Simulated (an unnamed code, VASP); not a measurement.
## One calculation of Ru, two programs

```
Ru
1.0
     2.67784    0.00000    0.00000
    -1.33892    2.31908    0.00000
     0.00000    0.00000    4.21520
Ru
2
Direct
  0.33333 0.66667 0.25000
  0.66667 0.33333 0.75000
```

Alike in both runs: task single point; functional LDA; k mesh 22 × 22 × 12; occupations fermi-dirac, width 0.05 eV; collinear spin.

|  | VASP | unnamed code |
| --- | --- | --- |
| version | VASP 6.6.1 | unnamed code |
| potentials or method | VASP PAW LDA potentials, release 64 (Ru_pv), cutoff 520 eV | plane waves (420 eV) with PAW, scalar-relativistic |
| valence electrons in the cell | 28 | 32 |

|  | VASP | unnamed code | unnamed code less VASP |
| --- | --- | --- | --- |
| pressure (GPa) | 1.0 | 0.0 | -1.00 |
| traceless stress, the component that is largest in VASP (GPa) | 0.97 | 0.89 | -0.076 |
| net moment per atom (μB) | 0.00 | 0.00 | 0.000 |

LDA's correlation is that of Perdew and Zunger in VASP and of Perdew and Wang (1992) in the unnamed code. VASP's potentials hold 28 valence electrons a cell and the unnamed code's 32, so a difference there can come from the potentials and not from the codes. The unnamed code's warnings: seeded moment not kept.
